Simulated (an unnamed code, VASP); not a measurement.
# One calculation of Li4Tl2CdSn, two programs

Contents of POSCAR:

```
Li4Tl2CdSn
1.0
   -3.6409060000      3.6409060000      3.1189060000
    3.6409060000     -3.6409060000      3.1189060000
    3.6409060000      3.6409060000     -3.1189060000
Tl Cd Sn Li
2 1 1 4
Direct
    0.5000000000      0.0000000000      0.5000000000
    0.0000000000      0.5000000000      0.5000000000
    0.5000000000      0.5000000000      0.0000000000
    0.0000000000      0.0000000000      0.0000000000
    0.4216600000      0.4216600000      0.3641800000
    0.5783400000      0.9425200000      0.0000000000
    0.0574800000      0.0574800000      0.6358200000
    0.9425200000      0.5783400000      0.0000000000
```

The input INCAR.step1:

```
  ALGO = Normal
  EDIFF = 1E-4
  ENCUT = 520
  GGA = PE
  ISMEAR = -1
  LASPH = T
  LCHARG = F
  LREAL = F
  LWAVE = T
  NBANDS = 42
  NELM = 100
  PREC = Accurate
  SIGMA = 0.1
```

The input INCAR.step2:

```
  ALGO = Normal
  EDIFF = 1E-6
  ENCUT = 520
  ISIF = 2
  ISMEAR = -1
  ISTART = 1
  LASPH = T
  LCHARG = T
  LELF = T
  LMIXTAU = T
  LREAL = F
  LVHAR = T
  LWAVE = F
  METAGGA = R2SCAN
  NBANDS = 42
  NELM = 100
  PREC = Accurate
  SIGMA = 0.1
```

Contents of KPOINTS:

```
k-points
0
Gamma
  4 4 4
```

Input for the unnamed code:

```yaml
crystal:
  lattice:
    - [-3.640906, 3.640906, 3.118906]
    - [3.640906, -3.640906, 3.118906]
    - [3.640906, 3.640906, -3.118906]
  atoms:
    - { symbol: Tl, position: [0.5, 0.0, 0.5] }
    - { symbol: Tl, position: [0.0, 0.5, 0.5] }
    - { symbol: Cd, position: [0.5, 0.5, 0.0] }
    - { symbol: Sn, position: [0.0, 0.0, 0.0] }
    - { symbol: Li, position: [0.42166, 0.42166, 0.36418] }
    - { symbol: Li, position: [0.57834, 0.94252, 0.0] }
    - { symbol: Li, position: [0.05748, 0.05748, 0.63582] }
    - { symbol: Li, position: [0.94252, 0.57834, 0.0] }
  symmetry: { tolerance: 0.0003 }
kpoints:
  mp_grid: { grid: [4, 4, 4], shift: [0, 0, 0] }
magnetization:
  spin_polarized: false
scf:
  occupations: { method: fermi_dirac }
hamiltonian:
  pseudopotentials: { kind: paw }
  xc: r2scan
basis:
  ecutwfc: 500
output:
  forces: true
  stress: true
  eigenvalues: true
  write_density: true
  write_potential: true
  elf: true
  volumetric_format: npy
```

Alike in both runs: task single point; functional r2SCAN; k mesh 4 × 4 × 4; no spin polarisation.

|  | VASP | unnamed code |
| --- | --- | --- |
| version | VASP 6.6.1 | unnamed code |
| potentials or method | VASP PAW PBE potentials, release 64 (Tl_d, Cd, Sn_d, Li_sv) | PAW plane waves |
| plane-wave cutoff (eV) | 520 | 500 |
| occupations | fermi-dirac, width 0.1 eV | fermi-dirac |
| valence electrons in the cell | 64 | 72 |

|  | VASP | unnamed code | unnamed code less VASP |
| --- | --- | --- | --- |
| gap on the k mesh at the Fermi level (eV) | none | none | - |
| rms of the force components (eV/Å) | 0.790 | 0.787 | -0.0028 |

VASP's potentials were made for PBE, not for r2SCAN. Atom by atom the forces differ by 0.006 eV/Å (rms over components). A gap of «none» marks a metal or a gap that the smearing closes. VASP's potentials hold 64 valence electrons a cell and the unnamed code's 72, so a difference there can come from the potentials and not from the codes.

Spin-orbit coupling is off throughout. Noted on VASP's run: the cutoff is under 1.25 times that of the potentials, so the pressure is a little rough.

Time and hardware:

|  | unnamed code | VASP |
| --- | --- | --- |
| wall time | 28 s | not given |
| run on | 1 thread | 1 core |
| processor | Arm Neoverse V1 | Intel Xeon 6975P-C (Granite Rapids) |
| launch command | `dft run input.yaml --threads 1 --pin off --max-ram 2560MiB --backend cpu --events-out ev --progress --plain --runs-dir out` | `mpirun -np 1 vasp_std > vasp.out` |

Each run was timed once on a host shared with other jobs, which can slow it. A time includes anything else that the run computed. The unnamed code was a development build.
